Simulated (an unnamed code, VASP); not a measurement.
# One calculation of In3Se, two programs

```
CELL_PARAMETERS angstrom
4.80376 0.00000 0.00000
0.00000 4.80376 0.00000
0.00000 0.00000 4.80376
ATOMIC_POSITIONS crystal
In 0.48741 0.50876 0.00027
In 0.50240 0.99353 0.49784
In 0.99282 0.49728 0.49887
Se 0.99876 0.00056 0.00079
```

Change from the starting cell: atoms moved at random, drawn with an rms of 0.05 Å.

Alike in both runs: task single point; functional PBE; k mesh 6 × 6 × 6; occupations fermi-dirac, width 0.05 eV; no spin polarisation.

|  | VASP | unnamed code |
| --- | --- | --- |
| version | VASP 6.6.1 | unnamed code |
| potentials or method | VASP PAW PBE potentials, release 64 (In_d, Se) | unnamed-code PAW |
| plane-wave cutoff (eV) | 520 | 420 |
| valence electrons in the cell | 45 | 55 |

The unnamed code gave:

* gap on the k mesh at the Fermi level (eV): none
* pressure (GPa): -0.2
* rms of the force components (eV/Å): 0.040

Task: What did VASP give for the same quantities?

Result: gap on the k mesh at the Fermi level (eV): none; pressure (GPa): -0.3; rms of the force components (eV/Å): 0.040.

Atom by atom the forces differ by 0.000 eV/Å (rms over components). A gap of «none» marks a metal or a gap that the smearing closes. VASP's potentials hold 45 valence electrons a cell and the unnamed code's 55, so a difference there can come from the potentials and not from the codes.

How long it took:

|  | VASP | unnamed code |
| --- | --- | --- |
| wall time | not given | 29 s |
| run on | 1 core | 2 threads |
| processor | Intel Xeon Platinum 8488C (Sapphire Rapids) | AMD EPYC 7R43 (Zen 3) |
| launch command | `mpirun -np 1 vasp_std > vasp.out` | `dft run input.yaml --threads 2 --pin off --max-ram 5120MiB --backend cpu --events-out ev --progress --plain --runs-dir out` |

Each run was timed once on a shared host, so it is rough. A time includes anything else that the run computed. The unnamed code was a development build. These times show the scale of the cost.
